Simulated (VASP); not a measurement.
YTl, 2 atoms in the cell. Symmetry: Pm-3m, No. 221, cubic system. The conventional cell has a = 3.701 Å, b = 3.701 Å, c = 3.701 Å, α = 90.00°, β = 90.00°, γ = 90.00°. Within 4.2 Å of Y (site symmetry m-3m) lie 8 Tl at 3.20 Å and 6 Y at 3.70 Å. Within 4.2 Å of Tl (site symmetry m-3m) lie 8 Y at 3.20 Å and 6 Tl at 3.70 Å. 

* Program: VASP 6.6.1
* Task: single point
* Functional: PBEsol
* Potentials or basis: VASP PAW PBE potentials, release 64 (Y_sv, Tl_d)
* Cutoff: 520 eV
* k mesh: 12 × 12 × 12
* Occupations: fermi-dirac, width 0.1 eV
* Spin: no spin polarisation
* Dipole correction: no
* Further INCAR settings: ALGO = Normal; EDIFF = 1e-06; NBANDS = 19

Potentials or basis: VASP PAW PBE potentials, release 64 (Y_sv, Tl_d).

Launch:

```console
$ cat potpaw_PBE.64/Y_sv/POTCAR potpaw_PBE.64/Tl_d/POTCAR > POTCAR
$ mpirun -np 1 vasp_std > vasp.out
```

Hardware: 1 thread of Intel Xeon 8481C, with other jobs on the host.

Problem. Estimate the wall time of this run.

Solution. It took 27 s on 1 thread of Intel Xeon 8481C (shared host), peak memory 0.24 GiB. Counts: scf iterations 12, k points 84.
